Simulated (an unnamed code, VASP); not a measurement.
**PN in VASP and in the unnamed code**

```
P N
1.0
     2.64146    0.00000    0.00000
     0.00000    2.64146    0.00000
     0.00000    0.00000    2.64146
P N
1 1
Direct
  0.00000 0.00000 0.00000
  0.50000 0.50000 0.50000
```

Change from the starting cell: species swapped into the TiIn type (P4/mmm, No. 123).

Alike in both runs: task single point; functional PBE; dispersion D3(BJ); k mesh 6 × 6 × 6; occupations gaussian, width 0.1 eV; collinear spin.

```csv
,VASP,unnamed code
version,VASP 6.6.1,unnamed code
potentials or method,"VASP PAW PBE potentials, release 64 (P, N)","scalar-relativistic, plane waves, PAW"
plane-wave cutoff (eV),600,420
valence electrons in the cell,10,10
```

|  | VASP | unnamed code | unnamed code less VASP |
| --- | --- | --- | --- |
| gap on the k mesh at the Fermi level (eV) | none | none | - |
| pressure (GPa) | -0.4 | 0.0 | +0.42 |
| net moment per atom (μB) | 0.00 | 0.00 | 0.000 |

A gap of «none» marks a metal or a gap that the smearing closes. The unnamed code's warnings: seeded moment not kept.

The k mesh is coarse, so the values compare programs but aren't converged.

Time and hardware:

- unnamed code: 2.5 s of wall time on 1 thread of an Arm Neoverse N1, started by `dft run input.yaml --threads 1 --pin off --max-ram 2560MiB --backend cpu --events-out ev --progress --plain --runs-dir out`.

Each time is that of a single run on a host shared with other jobs, which can slow it. A time includes anything else that the run computed. The unnamed code was a development build.
